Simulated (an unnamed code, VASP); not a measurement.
**One calculation of CuO, two programs**

INCAR

```
PREC     = Accurate       # precision mode
ENCUT    = 820            # plane-wave cutoff, eV
EDIFF    = 1E-6           # SCF threshold, eV
ISMEAR   = 0              # smearing method
SIGMA    = 0.01           # smearing width, eV
LREAL    = F              # projectors in reciprocal space
LASPH    = T              # aspherical terms in the spheres
NELM     = 120            # most SCF steps
ALGO     = Normal         # electronic algorithm
ISIF     = 2              # what is computed and relaxed
LWAVE    = F              # write WAVECAR
LCHARG   = F              # write CHGCAR
GGA      = PS             # functional
NBANDS   = 33             # bands
GGA_COMPAT= F
```

KPOINTS

```
Automatic mesh
0
Gamma
  7 7 4
```

File POSCAR:

```
CuO
1.0
    2.8795009639      0.0000000000      0.0000000000
    0.0390727580      2.8792794796      0.0000000000
    0.0174953863      0.0172449008      5.1763391994
Cu O
2 2
Direct
    0.5000000000      0.0000000000      0.5000000000
    0.0000000000      0.5000000000      0.0000000000
    0.0015760300      0.9983282200      0.2501129000
    0.9984239700      0.0016717800      0.7498871000
```

Input for the unnamed code:

```yaml
crystal:
  lattice:
    - [2.8795009639, 0.0, 0.0]
    - [0.039072758, 2.8792794796, 0.0]
    - [0.0174953863, 0.0172449008, 5.1763391994]
  atoms:
    - { symbol: Cu, position: [0.5, 0.0, 0.5] }
    - { symbol: Cu, position: [0.0, 0.5, 0.0] }
    - { symbol: O, position: [0.00157603, 0.99832822, 0.2501129] }
    - { symbol: O, position: [0.99842397, 0.00167178, 0.7498871] }
basis:
  ecutwfc: 420
kpoints:
  mp_grid: { grid: [7, 7, 4] }
hamiltonian:
  xc: pbesol
scf:
  occupations: { method: gaussian, width: 0.01 }
output:
  forces: true
  stress: true
  eigenvalues: true
```

Alike in both runs: task single point; functional PBEsol; k mesh 7 × 7 × 4; occupations gaussian, width 0.01 eV; no spin polarisation.

|  | VASP | unnamed code |
| --- | --- | --- |
| version | VASP 6.6.1 | unnamed code |
| potentials or method | VASP PAW PBE potentials, release 64 (Cu_sv_GW, O) | scalar-relativistic, plane waves, PAW |
| plane-wave cutoff (eV) | 820 | 420 |
| valence electrons in the cell | 50 | 50 |

```tsv
	VASP	unnamed code	unnamed code less VASP
gap on the k mesh at the Fermi level (eV)	none	none	-
pressure (GPa)	-2.7	-2.0	+0.63
traceless stress, the component that is largest in VASP (GPa)	-2.52	-2.57	-0.048
rms of the force components (eV/Å)	0.006	0.006	0.0000
```

VASP's potentials were made for PBE, not for PBEsol. Atom by atom the forces differ by 0.000 eV/Å (rms over components). A gap of «none» marks a metal or a gap that the smearing closes.

How long it took:

|  | unnamed code | VASP |
| --- | --- | --- |
| wall time | 6.2 s | not given |
| run on | 1 thread | 1 core |
| processor | Intel Xeon Platinum 8259CL (Skylake/Cascade Lake) | Intel Xeon Platinum 8488C (Sapphire Rapids) |
| launch command | `dft run input.yaml --threads 1 --pin off --max-ram 2560MiB --backend cpu --events-out ev --progress --plain --runs-dir out` | `mpirun -np 1 vasp_std > vasp.out` |

Each run was timed once on a host shared with other jobs, which can slow it. A run may also have computed things that aren't shown. The unnamed code was a development build. These times show the scale of the cost.
